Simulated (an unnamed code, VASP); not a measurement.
## CsLiCr2Te2S3: VASP beside the unnamed code

INCAR

```
  PREC = Accurate
  ENCUT = 520
  EDIFF = 1E-7
  ISMEAR = -1
  SIGMA = 0.05
  LREAL = False
  LASPH = True
  NELM = 150
  ALGO = Normal
  ISIF = 2
  LWAVE = False
  LCHARG = False
  ISPIN = 2
  MAGMOM = 0 0 3 3 0 0 0 0 0
  LORBIT = 11
  LMAXMIX = 4
  GGA = CA
  NBANDS = 47
```

File KPOINTS:

```
Automatic mesh
0
Gamma
  4 4 4
```

The input POSCAR:

```
CsLiCr2Te2S3
1.0
    3.3192900000      1.9163900000      6.8798200000
   -3.3192900000      1.9163900000      6.8798200000
    0.0000000000     -3.8327900000      6.8798200000
Cs Li Cr Te S
1 1 2 2 3
Direct
    0.0000000000      0.0000000000      0.0000000000
    0.5000000000      0.5000000000      0.5000000000
    0.7984800000      0.7984800000      0.7984800000
    0.2015200000      0.2015200000      0.2015200000
    0.6799000000      0.6799000000      0.6799000000
    0.3201000000      0.3201000000      0.3201000000
    0.1362600000      0.8637400000      0.5000000000
    0.5000000000      0.1362600000      0.8637400000
    0.8637400000      0.5000000000      0.1362600000
```

Contents of input.yaml:

```yaml
crystal:
  lattice:
    - [3.31929, 1.91639, 6.87982]
    - [-3.31929, 1.91639, 6.87982]
    - [0.0, -3.83279, 6.87982]
  atoms:
    - { symbol: Cs, position: [0.0, 0.0, 0.0] }
    - { symbol: Li, position: [0.5, 0.5, 0.5] }
    - { symbol: Cr, position: [0.79848, 0.79848, 0.79848], spin: 3.0 }
    - { symbol: Cr, position: [0.20152, 0.20152, 0.20152], spin: 3.0 }
    - { symbol: Te, position: [0.6799, 0.6799, 0.6799] }
    - { symbol: Te, position: [0.3201, 0.3201, 0.3201] }
    - { symbol: S, position: [0.13626, 0.86374, 0.5] }
    - { symbol: S, position: [0.5, 0.13626, 0.86374] }
    - { symbol: S, position: [0.86374, 0.5, 0.13626] }
kpoints:
  mp_grid: { grid: [4, 4, 4] }
  band_path:
    path:
      - [0.0, 0.0, 0.0]
      - [0.5, 0.0, 0.0]
      - [0.5, 0.2183944418, -0.2183944418]
    npoints: 12
scf:
  occupations: { method: fermi_dirac, width: 0.05 }
hamiltonian:
  xc: lda
  pseudopotentials: { kind: all_electron, lapw: { basis_error: 0.002 } }
magnetization:
  spin_polarized: true
output:
  forces: true
  stress: true
  eigenvalues: true
```

Alike in both runs: functional LDA; k mesh 4 × 4 × 4; occupations fermi-dirac, width 0.05 eV; collinear spin.

```csv
,VASP,unnamed code
version,VASP 6.6.1,unnamed code
potentials or method,"VASP PAW LDA potentials, release 64 (Cs_sv, Li_sv, Cr_pv, Te, S), cutoff 520 eV","all-electron LAPW, scalar-relativistic"
task,single point,band structure
```

```csv
,VASP,unnamed code,unnamed code less VASP
gap on the k mesh at the Fermi level (eV),none,none,-
rms of the force components (eV/Å),0.200,0.189,-0.0113
net moment per atom (μB),0.44,0.44,0.000
size of the moment on the site where the two differ most (μB),0.06,0.04,-0.016
```

LDA's correlation is that of Perdew and Zunger in VASP and of Perdew and Wang (1992) in the unnamed code. Site moments also hang on the region over which each program counts them. Atom by atom the forces differ by 0.011 eV/Å (rms over components). A gap of «none» marks a metal or a gap that the smearing closes. The unnamed code ran all-electron here, and VASP with PAW potentials.

Spin-orbit coupling is off throughout. Noted on VASP's run: the cutoff is under 1.25 times that of the potentials, so the pressure is a little rough. Noted on the unnamed code's run: the k mesh is thin for a metal, which can move the energy by tens of meV per atom.

Run times:

|  | VASP | unnamed code |
| --- | --- | --- |
| wall time | not given | 92 s |
| run on | 1 core | 8 threads |
| processor | Intel Xeon Platinum 8488C (Sapphire Rapids) | Intel Xeon Platinum 8259CL (Skylake/Cascade Lake) |
| launch command | `mpirun -np 1 vasp_std > vasp.out` | `dft run input.yaml --threads 8 --pin off --max-ram 24576MiB --backend cpu --events-out ev --progress --plain --runs-dir out` |

Each time is that of a single run on a shared host, so it is rough. A run may also have computed things that aren't shown. The unnamed code was a development build. These times show the scale of the cost.
